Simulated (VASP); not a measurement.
# Al6O (P-31m) in VASP: further runs

The runs below take Al6O through single point, relaxation of cell and atoms, with PBE.

Program: VASP 6.6.1. These are calculated values, not measurements. Logs are shortened: lines on timing, memory, paths and dates and some standing lists are left out, and cuts for length are marked.

## Step 1: The cell of the first run

The structure is trigonal, space group P-31m (No. 162). The conventional cell has a = 5.121 Å, b = 5.121 Å, c = 4.634 Å, α = 90.00°, β = 90.00°, γ = 120.00°. Within 3.1 Å of Al (site symmetry m) lie 1 O at 2.15 Å and 12 Al at 2.70 to 3.07 Å. O (site symmetry -3m) has 6 Al at 2.15 Å within 2.8 Å.

The cell was generated, and may not be a known phase.

## Step 2: Single point, PBE

Input file INCAR:

```
  PREC = Accurate
  ENCUT = 600
  EDIFF = 1E-6
  ISMEAR = 0
  SIGMA = 0.2
  LREAL = False
  LASPH = True
  NELM = 120
  ALGO = Normal
  ISIF = 2
  LWAVE = False
  LCHARG = True
  GGA = PE
  LELF = True
  LVHAR = True
  NBANDS = 21
  GGA_COMPAT = False
```

Input file KPOINTS:

```
Automatic mesh
0
Gamma
  4 4 3
```

Input file POSCAR:

```
Al6O
1.0
    5.1205445092      0.0000000000      0.0000000000
   -2.5602722546      4.4345216262      0.0000000000
    0.0000000000      0.0000000000      4.6344304866
Al O
6 1
Direct
    0.3458036171      0.0000000000      0.2639258576
    0.0000000000      0.3458036171      0.2639258576
    0.6541963829      0.6541963829      0.2639258576
    0.0000000000      0.6541963829      0.7360741424
    0.6541963829      0.0000000000      0.7360741424
    0.3458036171      0.3458036171      0.7360741424
    0.0000000000      0.0000000000      0.0000000000
```

Potentials or basis: VASP PAW PBE potentials, release 64 (Al, O).

The run is started by

```console
cat potpaw_PBE.64/Al/POTCAR potpaw_PBE.64/O/POTCAR > POTCAR
mpirun -np 1 vasp_std > vasp.out
```

OUTCAR:

```text
PREC = Accurate
   ENCUT = 600
   EDIFF = 1E-6
   ISMEAR = 0
   LREAL = False
   LASPH = True
   NELM = 120
   ISIF = 2
   GGA = PE

 ion  position               nearest neighbor table
   1  0.346  0.000  0.264-   7 2.15   5 2.70   6 2.81   4 2.81   2 2.90   3 2.90   3 2.90   2 2.90
                             5 2.91   6 3.02   4 3.02   2 3.07   3 3.07
   2  0.000  0.346  0.264-   7 2.15   4 2.70   6 2.81   5 2.81   3 2.90   3 2.90   1 2.90   1 2.90
                             4 2.91   6 3.02   5 3.02   1 3.07   3 3.07
   3  0.654  0.654  0.264-   7 2.15   6 2.70   4 2.81   5 2.81   2 2.90   2 2.90   1 2.90   1 2.90
                             6 2.91   4 3.02   5 3.02   1 3.07   2 3.07
   4  0.000  0.654  0.736-   7 2.15   2 2.70   3 2.81   1 2.81   6 2.90   6 2.90   5 2.90   5 2.90
                             2 2.91   3 3.02   1 3.02   5 3.07   6 3.07
   5  0.654  0.000  0.736-   7 2.15   1 2.70   3 2.81   2 2.81   6 2.90   4 2.90   6 2.90   4 2.90
                             1 2.91   3 3.02   2 3.02   6 3.07   4 3.07
   6  0.346  0.346  0.736-   7 2.15   3 2.70   2 2.81   1 2.81   4 2.90   4 2.90   5 2.90   5 2.90
                             3 2.91   2 3.02   1 3.02   5 3.07   4 3.07
   7  0.000  0.000  0.000-   1 2.15   5 2.15   3 2.15   4 2.15   2 2.15   6 2.15

  LATTYP: Found a hexagonal cell.
 ALAT       =     5.1205445092
 C/A-ratio  =     0.9050659511

  Lattice vectors:

 A1 = (   5.1205445092,   0.0000000000,   0.0000000000)
 A2 = (  -2.5602722546,   4.4345216262,   0.0000000000)
 A3 = (   0.0000000000,   0.0000000000,   4.6344304866)

Analysis of symmetry for initial positions (statically):
=====================================================================
 Subroutine PRICEL returns:
 Original cell was already a primitive cell.

 Routine SETGRP: Setting up the symmetry group for a
 hexagonal supercell.

 Subroutine GETGRP returns: Found 12 space group operations
 (whereof 12 operations were pure point group operations)
 out of a pool of 24 trial point group operations.

The static configuration has the point symmetry D_3d.

Analysis of symmetry for dynamics (positions and initial velocities):
=====================================================================
 Subroutine PRICEL returns:
 Original cell was already a primitive cell.

 Routine SETGRP: Setting up the symmetry group for a
 hexagonal supercell.

 Subroutine GETGRP returns: Found 12 space group operations
 (whereof 12 operations were pure point group operations)
 out of a pool of 24 trial point group operations.

The dynamic configuration has the point symmetry D_3d.

 Subroutine INISYM returns: Found 12 space group operations
 (whereof 12 operations are pure point group operations),
 and found     1 'primitive' translations

----------------------------------------------------------------------------------------

                                     Primitive cell

  volume of cell :     105.2348

  direct lattice vectors                    reciprocal lattice vectors
     5.120544509  0.000000000  0.000000000     0.195291731  0.112751733  0.000000000
    -2.560272255  4.434521626  0.000000000     0.000000000  0.225503467  0.000000000
     0.000000000  0.000000000  4.634430487     0.000000000  0.000000000  0.215776243

  length of vectors
     5.120544509  5.120544509  4.634430487     0.225503467  0.225503467  0.215776243

  position of ions in fractional coordinates (direct lattice)
     0.345803617  0.000000000  0.263925858
     0.000000000  0.345803617  0.263925858
     0.654196383  0.654196383  0.263925858
     0.000000000  0.654196383  0.736074142
     0.654196383  0.000000000  0.736074142
     0.345803617  0.345803617  0.736074142
     0.000000000  0.000000000  0.000000000

  ion indices of the primitive-cell ions
   primitive index   ion index
                 1           1
                 2           2
                 3           3
                 4           4
                 5           5
                 6           6
                 7           7

----------------------------------------------------------------------------------------

 KPOINTS: Automatic mesh

Automatic generation of k-mesh.
 Grid dimensions read from file:
 generate k-points for:    4    4    3

 Generating k-lattice:

  Cartesian coordinates                     Fractional coordinates (reciprocal lattice)
     0.048822933  0.028187933  0.000000000     0.250000000  0.000000000  0.000000000
     0.000000000  0.056375867  0.000000000     0.000000000  0.250000000  0.000000000
     0.000000000  0.000000000  0.071925414     0.000000000  0.000000000  0.333333333

  Length of vectors
     0.056375867  0.056375867  0.071925414

  Shift w.r.t. Gamma in fractional coordinates (k-lattice)
     0.000000000  0.000000000  0.000000000

 Subroutine IBZKPT returns following result:
 ===========================================

 Found      9 irreducible k-points:

 Following reciprocal coordinates:
            Coordinates               Weight
  0.000000  0.000000  0.000000      1.000000
  0.250000  0.000000  0.000000      6.000000
  0.500000  0.000000  0.000000      3.000000
  0.250000  0.250000  0.000000      6.000000
  0.000000  0.000000  0.333333      2.000000
  0.250000  0.000000  0.333333     12.000000
  0.500000  0.000000  0.333333      6.000000
  0.250000  0.250000  0.333333      6.000000
 -0.250000  0.500000  0.333333      6.000000
   k-points           NKPTS =      9   k-points in BZ     NKDIM =      9   number of bands    NBANDS=     21
   number of dos      NEDOS =    301   number of ions     NIONS =      7
   total plane-waves  NPLWV =  70560
   dimension x,y,z NGX =    42 NGY =   42 NGZ =   40
   dimension x,y,z NGXF=    84 NGYF=   84 NGZF=   80
   ions per type =               6   1
   NGX,Y,Z   is equivalent  to a cutoff of  13.64, 13.64, 14.35 a.u.
   NGXF,Y,Z  is equivalent  to a cutoff of  27.27, 27.27, 28.70 a.u.
 SYSTEM =  unknown system
   PREC   = accura    normal or accurate (medium, high low for compatibility)
   ISTART =      0    job   : 0-new  1-cont  2-samecut
   ICHARG =      2    charge: 1-file 2-atom 10-const
   ISPIN  =      1    spin polarized calculation?
   LNONCOLLINEAR =      F non collinear calculations
   LSORBIT =      F    spin-orbit coupling
   LASPH  =      T    aspherical Exc in radial PAW
   ENCUT  =  600.0 eV  44.10 Ry    6.64 a.u.  10.23 10.23  9.26*2*pi/ulx,y,z
   NELM   =    120;   NELMIN=  2; NELMDL= -5     # of ELM steps
   EDIFF  = 0.1E-05   stopping-criterion for ELM
   LREAL  =      F    real-space projection
   EDIFFG = 0.1E-04   stopping-criterion for IOM
   NSW    =      0    number of steps for IOM
   IBRION =     -1    ionic relax: 0-MD 1-quasi-New 2-CG
   NFREE  =      0    steps in history (QN), initial steepest desc. (CG)
   ISIF   =      2    stress and relaxation
   ISYM   =      2    0-nonsym 1-usesym 2-fastsym
   POTIM  = 0.5000    time-step for ionic-motion
   TEBEG  =    0.0;   TEEND  =   0.0 temperature during run
   PSTRESS=    0.0 pullay stress
   NELECT =      24.0000    total number of electrons
   NUPDOWN=      -1.0000    fix difference up-down
   EMIN   =  10.00;   EMAX   =-10.00  energy-range for DOS
   EFERMI =   0.00;   METHOD = LEGACY
   ISMEAR =     0;   SIGMA  =   0.20  broadening in eV -4-tet -1-fermi 0-gaus
   EFERMI_NEDOS =   21; number of points for ismear=-14 and -15
   IALGO  =     38    algorithm
   IMIX   =      4    mixing-type and parameters
     AMIX     =   0.40;   BMIX     =  1.00
     AMIX_MAG =   1.60;   BMIX_MAG =  1.00
  volume/ion in A,a.u.               =      15.03       101.45
  Fermi-wavevector in a.u.,A,eV,Ry     =   1.000212  1.890127 13.611601  1.000424
  Thomas-Fermi vector in A             =   2.132554
   LORBIT       =      0    0 simple, 1 ext, 2 COOP (PROOUT), +10 PAW based schemes
   GGA     = PE    functional components
   LHFCALC =     F    Hartree Fock is set to
   AEXX    =    0.0000 exact exchange contribution
   IVDW    =     0    specifies the selected vdW correction
   LEPSILON=     F    determine dielectric tensor
   LRPA    =     F    only Hartree local field effects (RPA)
 non-spin polarized calculation
 Gauss-broadening in eV      SIGMA  =   0.20
  energy-cutoff  :      600.00
  volume of cell :      105.23
 maximum number of plane-waves:      3532
 NGX is ok and might be reduce to    42

 number of electron      23.9999998 magnetization

 Free energy of the ion-electron system (eV)
  ---------------------------------------------------
  ext. energy  EPLUGINS =         0.00000000
  ---------------------------------------------------
  free energy    TOTEN  =       -29.96840314 eV

  energy without entropy =      -29.90260642  energy(sigma->0) =      -29.93550478

 E-fermi :   8.0791     XC(G=0): -10.3292

 val. band max:        8.0738693458   @ k =   0.2500   0.0000   0.3333
 cond. band min:       8.1203823810   @ k =   0.5000   0.0000   0.3333
 fundamental gap:      0.0465130351
 Fermi energy:         8.0790951868

 k-point     1 :       0.0000    0.0000    0.0000
  band No.  band energies     occupation
      1     -12.7834      2.00000
      2      -2.0031      2.00000
      3       0.3662      2.00000
      4       0.3662      2.00000
      5       0.5502      2.00000
      6       4.0685      2.00000
[... 13 lines left out ...]
     20      11.9096      0.00000
     21      11.9112      0.00000

 k-point     2 :       0.2500    0.0000    0.0000
  band No.  band energies     occupation
      1     -12.7730      2.00000
      2      -1.8911      2.00000
      3       0.1798      2.00000
      4       0.3348      2.00000
      5       0.6434      2.00000
      6       2.5141      2.00000
[... 13 lines left out ...]
     20      13.0247      0.00000
     21      13.7893      0.00000
[... 127 lines left out ...]
      5       1.2844      2.00000
      6       1.9232      2.00000
[... 13 lines left out ...]
     20      13.3650      0.00000
     21      13.8312      0.00000

 k-point     9 :      -0.2500    0.5000    0.3333
  band No.  band energies     occupation
      1     -12.7476      2.00000
      2      -1.0955      2.00000
      3      -0.3732      2.00000
      4      -0.2236      2.00000
      5       1.3122      2.00000
      6       2.0240      2.00000
[... 13 lines left out ...]
     20      13.3556      0.00000
     21      14.1007      0.00000

------------------------ aborting loop because EDIFF is reached ----------------------------------------

  FORCE on cell =-STRESS in cart. coord.  units (eV):
  Direction    XX          YY          ZZ          XY          YZ          ZX
  --------------------------------------------------------------------------------------
  -------------------------------------------------------------------------------------
  Total       -0.4570503     -0.4570503     -0.4183840     -0.0000000      0.0000000      0.0000000
  in kB       -6.9584947     -6.9584947     -6.3698079     -0.0000000      0.0000000      0.0000000
  external PRESSURE =      -6.7622657 kB  Pullay stress =       0.0000000 kB

 VOLUME and BASIS-vectors are now :
 -----------------------------------------------------------------------------
  energy-cutoff  :      600.00
  volume of cell :      105.23
      direct lattice vectors                 reciprocal lattice vectors
     5.120544509  0.000000000  0.000000000     0.195291731  0.112751733  0.000000000
    -2.560272255  4.434521626  0.000000000     0.000000000  0.225503467  0.000000000
     0.000000000  0.000000000  4.634430487     0.000000000  0.000000000  0.215776243

 POSITION                                       TOTAL-FORCE (eV/Angst)
 -----------------------------------------------------------------------------------
      1.77070      0.00000      1.22315        -0.069201      0.000000     -0.072934
     -0.88535      1.53347      1.22315         0.034601     -0.059930     -0.072934
      1.67492      2.90105      1.22315         0.034601      0.059930     -0.072934
     -1.67492      2.90105      3.41128        -0.034601      0.059930      0.072934
      3.34984      0.00000      3.41128         0.069201      0.000000      0.072934
      0.88535      1.53347      3.41128        -0.034601     -0.059930      0.072934
      0.00000      0.00000      0.00000         0.000000      0.000000     -0.000000
 -----------------------------------------------------------------------------------
    total drift:                               -0.000000     -0.000000      0.000000

  FREE ENERGIE OF THE ION-ELECTRON SYSTEM (eV)
  ---------------------------------------------------
  free  energy   TOTEN  =       -29.9684031368 eV

  energy  without entropy=      -29.9026064228  energy(sigma->0) =      -29.93550478
```

Wall time 35 s (1 thread of Intel Xeon 8481C, shared host); peak memory 0.24 GiB.

Results:

| Property | Result |
| --- | --- |
| Free energy | -29.9684 eV |
| Pressure | -0.7 GPa |
| Largest force | 0.101 eV/Å |
| Band gap on the k mesh | zero (bands 12 and 13 overlap by 0.76 eV) |

Forces on the atoms (eV/Å):
```
Al  -0.069  0.000 -0.073
Al   0.035 -0.060 -0.073
Al   0.035  0.060 -0.073
Al  -0.035  0.060  0.073
Al   0.069  0.000  0.073
Al  -0.035 -0.060  0.073
O    0.000  0.000  0.000
```

Caveat: the k points lie up to 0.45 Å⁻¹ apart, too coarse for converged energies and pressures of a metal.

(Part 1 of 2 ends here.)

The gap in the log of VASP goes by the Fermi energy; the results here count the filled bands.